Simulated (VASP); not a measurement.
Runs of VASP 6.6.1 on Na. The structure is that of space group Im-3m (No. 229), or close to it. The cells are those of the table. 

```csv
task,spin,cell,k mesh,cutoff (eV),gap on the mesh (eV),pressure (GPa)
single point,off,"a = 3.506 Å, angles 109.5°, 1 atom",17 × 17 × 17,520,none,1.2
single point,"non-collinear, zero start, SOC","a = 3.659 Å, angles 109.5°, 1 atom",11 × 11 × 11,520,-,(a)
single point,off,"a = 3.610 Å, angles 109.5°, 1 atom",17 × 17 × 17,520,none,0.4
single point,off,"a = 3.800 Å, angles 109.5°, 1 atom",17 × 17 × 17,520,none,-0.7
relaxation of cell and atoms,off,"relaxed from a = 3.659 Å, angles 109.5°, 1 atom",11 × 11 × 11,600,none,0.0
```

Alike in all rows: level r2SCAN; potentials or basis VASP PAW PBE potentials, release 64 (Na_pv); smearing fermi-dirac 0.1 eV.

Q: Estimate the missing entries.

A: (a) 0.1.

Caveats: the PAW data sets were made with another functional, which shifts forces and pressure a little.

A gap of «none» marks levels without a gap at the run's occupations.

Wall times: r2SCAN cell relaxation, 2.7 min; r2SCAN single point (3 runs), 9.2 to 11 min each; r2SCAN single point with spin-orbit coupling, 19 min. They ran on one MPI rank of AMD EPYC 7R13. Each time covers all that its run computed. The hosts were shared, so the times are rough.
